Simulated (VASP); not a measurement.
A run of VASP 6.6.1 is set up as follows.

Contents of INCAR:

```
PREC = Accurate
ENCUT = 400
EDIFF = 1E-6
ISMEAR = 0
SIGMA = 0.04
LREAL = F
LASPH = T
NELM = 120
ALGO = Normal
ISIF = 2
LWAVE = F
LCHARG = F
LDIPOL = T
IDIPOL = 3
DIPOL = 0.5 0.5 0.374
GGA = PS
IVDW = 13
NBANDS = 20
GGA_COMPAT = F
NELMDL = -8
```

KPOINTS

```
Automatic mesh
0
Gamma
  12 12 1
```

File POSCAR:

```
MoSeS
1.0
    3.1854286132      0.0000000000      0.0000000000
   -1.5927143066      2.7586621010      0.0000000000
    0.0000000000      0.0000000000     24.6000000000
S Mo Se
1 1 1
Direct
    0.6666666667      0.3333333333      0.3097301610
    0.3333333333      0.6666666667      0.3718142747
    0.6666666667      0.3333333333      0.4409869808
```

Potentials or basis: VASP PAW PBE potentials, release 64 (S, Mo_sv, Se).

Run with:

```sh
$ cat potpaw_PBE.64/S/POTCAR potpaw_PBE.64/Mo_sv/POTCAR potpaw_PBE.64/Se/POTCAR > POTCAR
$ mpirun -np 1 vasp_std > vasp.out
```

Task: What does it give for the dispersion energy per atom?

Result: -0.180 eV.

Task: What does it give for the band gap on the k mesh?

Result: 1.74 eV (least direct gap 1.76 eV).

Task: What does it give for the largest force?

Result: 0.043 eV/Å.

Forces in eV/Å, atoms in the order of the input:
```
S    0.000  0.000 -0.016
Mo   0.000  0.000 -0.027
Se   0.000  0.000  0.043
```

Caveat: the PAW data sets were made with another functional, which shifts forces and pressure a little.

Cost: the PBEsol+D4 single point behind this (3 atoms in its input) took 97 s of wall time on one MPI rank of AMD EPYC 7R43 (Zen 3). The host was shared with other jobs.
